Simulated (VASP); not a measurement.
Here is a VASP 6.6.1 calculation.

File INCAR:

```
PREC = Accurate
ENCUT = 520
EDIFF = 1E-6
ISMEAR = 0
SIGMA = 0.02
LREAL = False
LASPH = True
NELM = 80
ALGO = Normal
ISIF = 2
LWAVE = False
LCHARG = False
GGA = PE
NBANDS = 33
```

The input KPOINTS:

```
Automatic mesh
0
Gamma
  12 12 4
```

Contents of POSCAR:

```
ZnSn2N2
1.0
    2.9685000315     -1.7139742705      0.0404696036
    2.9685000315      1.7139742705      0.0404696036
   -2.1060843633      0.0000000000      9.1171823448
Zn Sn N
1 2 2
Direct
    0.0000000000      0.0000000000      0.0000000000
    0.2272595230      0.2272595230      0.6817865944
    0.7727404770      0.7727404770      0.3182134056
    0.9331030799      0.9331030799      0.7991194928
    0.0668969201      0.0668969201      0.2008805072
```

Potentials or basis: VASP PAW PBE potentials, release 64 (Zn, Sn_d, N).

Command:

```sh
$ cat potpaw_PBE.64/Zn/POTCAR potpaw_PBE.64/Sn_d/POTCAR potpaw_PBE.64/N/POTCAR > POTCAR
$ mpirun -np 1 vasp_std > vasp.out
```

(1) Predict the band gap on the k mesh.

(2) Estimate the pressure.

(3) What does it give for the largest force?

Results:

(1) 0.31 eV (least direct gap 0.88 eV).

(2) 1.1 GPa.

(3) 0.085 eV/Å.

Caveat: semilocal functionals underestimate gaps, and a narrow one can read as zero; spin-orbit coupling is left out, which moves the levels of the heavy elements.

The PBE single point behind this (5 atoms in its input) took 19 min of wall time on one MPI rank of Intel Xeon 8259CL. The host was shared with other jobs.
